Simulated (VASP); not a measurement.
Zr3S2:

```xyz
5
Lattice="5.1181 0.0000 0.0000 -1.9525 4.7804 0.0000 0.4810 -2.2640 5.0361" Properties=species:S:1:pos:R:3 pbc="T T T"
Zr    4.1044   -0.4767    1.7122
Zr    1.3181    1.5241    5.0098
Zr    4.1276   -0.6255    3.6359
S    -0.3761    1.5212    4.0330
S     2.3050    2.4368    1.2526
```

The cell was generated, and may not be a known phase.

```yaml
Program: VASP 6.6.1
Task: relaxation of cell and atoms
Functional: PBE
Potentials_or_basis: VASP PAW PBE potentials, release 64 (Zr_sv, S)
Cutoff: 520 eV
k_mesh: 4 × 4 × 4
Occupations: gaussian, width 0.1 eV
Spin: no spin polarisation
```

At the start: pressure 44.7 GPa; volume 24.64 Å³/atom.

**Question.** How do energy, volume and symmetry change on relaxing?

**Answer.** Over 77 steps the energy falls by 3482.2 meV/atom and the volume is 19.37 Å³/atom (-21.4 %); space group P1 (No. 1, to 0.1 Å) before, C2/m (No. 12, to 0.1 Å).

Step by step:
```
step  energy change (eV)  largest force (eV/Å)  pressure (GPa)  volume (Å³)
   1              0.0000               20.9780           44.74       123.21
   3             -4.4308                2.8286           -9.30       266.81
   5             -8.3963                1.9904           -9.76       180.27
   7            -10.5859                1.9383           -2.63       140.54
   9            -11.8991                2.8302            2.65       124.13
  11            -12.5688                4.0216            4.93       118.00
  13            -13.0060                3.6602            4.30       116.24
  15            -13.5379                0.9753           -4.24       122.68
  17            -14.1770                0.9824           -0.65       112.44
  19            -14.3353                1.0592            2.69       107.41
  21            -14.4804                0.8759            3.93       104.72
  23            -14.5073                0.8997            3.32       104.85
  25            -14.6074                0.6698           -1.95       109.73
  27            -14.7822                0.5537           -0.94       108.07
  29            -14.8468                0.6310            0.36       106.68
  31            -14.9977                1.0889           -1.74       106.65
  33            -15.1546                1.5178           -1.35       104.44
  35            -15.3616                2.1970            0.80       100.18
  37            -15.4746                1.8441            0.48        99.80
  39            -15.8307                0.8153           -3.97       101.98
  41            -15.9408                0.9067           -2.21        99.88
  43            -16.1279                0.8569            1.75        95.53
  45            -16.2403                0.9429            1.93        94.50
  47            -16.3373                0.5029           -2.54        98.09
  49            -16.4835                0.6901            0.07        96.96
  51            -16.4933                0.7809            0.83        96.67
  53            -16.7493                1.0740            1.94        96.71
  55            -16.7655                1.2083            2.61        96.59
  57            -16.9031                0.6436           -2.38       100.51
  59            -17.0530                0.7574            1.68        97.20
  61            -17.1721                0.7282           -2.71       100.32
  63            -17.2333                0.5934           -0.61        98.43
  65            -17.3106                0.4825            0.97        96.83
  67            -17.3565                0.2723           -0.34        97.58
  69            -17.3959                0.2275            0.66        96.63
  71            -17.4033                0.1464            0.08        96.95
  73            -17.4066                0.1015           -0.13        97.04
  75            -17.4101                0.0666            0.04        96.81
  77            -17.4110                0.0292           -0.08        96.86
```

Final structure:
```
Zr S
1.0
     3.45979   -0.21160    0.54785
    -1.44173    6.03341   -0.44562
     0.87375   -3.63158    4.97804
Zr S
3 2
Cartesian
  3.2961 0.4139 2.2500
  0.3297 3.9315 0.0114
  3.1398 -2.4250 3.7343
  -0.2762 2.0669 3.8622
  1.8100 2.1620 1.1312
```

Caveat: the k points lie up to 0.47 Å⁻¹ apart in the final cell; the volume moved by over 15 % at a fixed basis, so the end points are rough.

Cost: the PBE cell relaxation behind this (5 atoms in its input) took 22 min of wall time on 8 MPI ranks of AMD EPYC 7R13 (Zen 3). Command: `mpirun -np 8 vasp_std > vasp.out`. The host was shared with other jobs, which can slow a run.
